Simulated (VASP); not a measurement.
## Li: electric field gradients with PBE

Crystal: Li.

```
Li
1.0
     1.51885    0.87691    7.43339
    -1.51885    0.87691    7.43339
     0.00000   -1.75381    7.43339
Li
3
Direct
  0.00000 0.00000 0.00000
  0.22200 0.22200 0.22200
  0.77800 0.77800 0.77800
```

```yaml
Program: VASP 6.6.1
Task: electric field gradients
Functional: PBE
Potentials_or_basis: VASP PAW PBE potentials, release 64 (Li_sv)
Cutoff: 520 eV
k_mesh: 12 × 12 × 12
Occupations: fermi-dirac, width 0.05 eV
Spin: no spin polarisation
Dipole_correction: no
Further_INCAR_settings: ALGO = Normal; EDIFF = 1e-08; NBANDS = 12
```

```yaml
Largest_force: 0.010 eV/Å
Band_gap_on_the_k_mesh: zero (an odd number of electrons rules out a gap without spin polarisation)
Largest_electric_field_gradient_by_atom: Li +0.07, +0.09 (each value once) V/Å²
```

Forces in eV/Å, atoms in the order of the input:
```
Li   0.000  0.000  0.000
Li   0.000  0.000  0.010
Li   0.000  0.000 -0.010
```

Levels at points of the mesh, in eV from the Fermi level:
| k point | band 1 | band 2 | band 3 | band 4 | band 5 | band 6 | band 7 | band 8 | band 9 | band 10 |
| --- | --- | --- | --- | --- | --- | --- | --- | --- | --- | --- |
| (0.00, 0.00, 0.00) | -46.47 | -46.45 | -46.45 | -3.57 | -1.59 | -1.59 | 5.81 | 5.84 | 13.04 | 13.04 |
| (0.50, 0.00, 0.00) | -46.45 | -46.44 | -46.44 | -0.05 | 0.87 | 1.08 | 3.84 | 3.96 | 4.58 | 8.61 |
| (0.50, 0.50, 0.00) | -46.45 | -46.44 | -46.44 | 0.25 | 0.34 | 1.22 | 3.33 | 4.52 | 5.62 | 6.92 |
| (0.50, 0.50, 0.50) | -46.47 | -46.46 | -46.45 | -3.07 | -3.06 | 0.00 | 3.03 | 10.70 | 10.75 | 12.72 |

Run time: 21 min on 1 thread of Intel Xeon 8259CL, on a shared host, peak memory 0.5 GiB.

Caveat: without QUAD_EFG the Cq values of the log hold for a quadrupole moment of 1 mb, not for the nuclei.
